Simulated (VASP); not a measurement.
Crystal: Rb3N.

```xyz
4
Lattice="5.2799 0.0000 0.0000 0.0000 5.2799 0.0000 0.0000 0.0000 5.2799" Properties=species:S:1:pos:R:3 pbc="T T T"
Rb    2.6400    0.0000    0.0000
Rb    0.0000    2.6400    0.0000
Rb    0.0000    0.0000    2.6400
N     0.0000    0.0000    0.0000
```

The cell was generated, and may not be a known phase.

* Program: VASP 6.6.1
* Task: relaxation of cell and atoms
* Functional: PBE
* Potentials or basis: VASP PAW PBE potentials, release 64 (Rb_sv, N)
* Cutoff: 600 eV
* k mesh: 3 × 3 × 3
* Occupations: gaussian, width 0.15 eV
* Spin: no spin polarisation

At the start: pressure 5.8 GPa; volume 36.80 Å³/atom.

Q: How do energy, volume and symmetry change on relaxing?

A: Over 4 steps the energy falls by 211.8 meV/atom and the volume is 52.07 Å³/atom (+41.5 %); space group Pm-3m (No. 221, to 0.1 Å) before and after.

The path:
```
step  energy change (eV)  largest force (eV/Å)  pressure (GPa)  volume (Å³)
   1              0.0000                0.0000            5.79       147.19
   2             -0.6766                0.0000            1.92       177.37
   3             -0.8338                0.0000            0.46       199.66
   4             -0.8473                0.0000            0.05       208.29
```

Final structure:
```
Rb N
1.0
     5.92779    0.00000    0.00000
     0.00000    5.92779    0.00000
     0.00000    0.00000    5.92779
Rb N
3 1
Direct
  0.50000 0.00000 0.00000
  0.00000 0.50000 0.00000
  0.00000 0.00000 0.50000
  0.00000 0.00000 0.00000
```

Caveat: the k points lie up to 0.35 Å⁻¹ apart in the final cell; the volume moved by over 15 % at a fixed basis, so the end points are rough.

Cost: the PBE cell relaxation behind this (4 atoms in its input) took 2.1 min (wall time) on one MPI rank of Intel Xeon 8481C. Command: `mpirun -np 1 vasp_std > vasp.out`. The host was shared with other jobs, which can slow a run.
